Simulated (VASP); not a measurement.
Input of a VASP 6.6.1 run:

File INCAR:

```
SYSTEM = Li
PREC = Accurate ; ENCUT = 600
EDIFF = 1E-8 ; ISMEAR = -1
SIGMA = 0.05 ; LREAL = .False.
LASPH = .True. ; NELM = 100
ALGO = Normal ; ISIF = 3
LWAVE = .False. ; LCHARG = .True.
GGA = PS ; NBANDS = 8
IBRION = 6 ; NFREE = 2
POTIM = 0.015 ; NSW = 1
```

The input KPOINTS:

```
regular mesh
0
Gamma
  22 22 22
  0 0 0
```

File POSCAR:

```
Li
1.0
    0.0000000000      1.9504029614      1.9504029614
    1.9504029614      0.0000000000      1.9504029614
    1.9504029614      1.9504029614      0.0000000000
Li
1
Direct
    0.0000000000      0.0000000000      0.0000000000
```

Potentials or basis: VASP PAW PBE potentials, release 64 (Li_sv).

The run is started by

```console
$ cat potpaw_PBE.64/Li_sv/POTCAR > POTCAR
$ mpirun -np 1 vasp_std > vasp.out
```

(1) What does it give for the elastic constants C11, C12, C44?

(2) What does it give for the Voigt bulk modulus?

## Answers

(1) 39, 30, 13 GPa.

(2) 33 GPa.

Pressure term: the cell is under a pressure of 6.8 GPa, the mean of the first three numbers on OUTCAR's first "in kB" line. VASP's IBRION = 6 tables leave the pressure out of the nine constants of the upper-left block (C11, C12, …, C33). This is a convention, and it matters only for a stressed cell: the moduli and the test of stability need the slopes of stress against strain, which include it. So 6.8 GPa was added to those nine, and the others, such as C44, are unchanged. That makes C11 39 GPa in place of 33, and the Voigt bulk modulus 33 GPa in place of 26.

Caveat: the cell is under stress, which shifts elastic constants; the cutoff is under 1.25 times the usual one of these potentials, so pressure, stress and relaxed cells hold a basis-set (Pulay) error; the PAW data sets were made with another functional, which shifts forces and pressure a little.

Run time: the PBEsol elastic-constant run behind this needed 28 min (wall time) on one MPI rank of Intel Xeon 8259CL. The host was shared, so the time is rough.
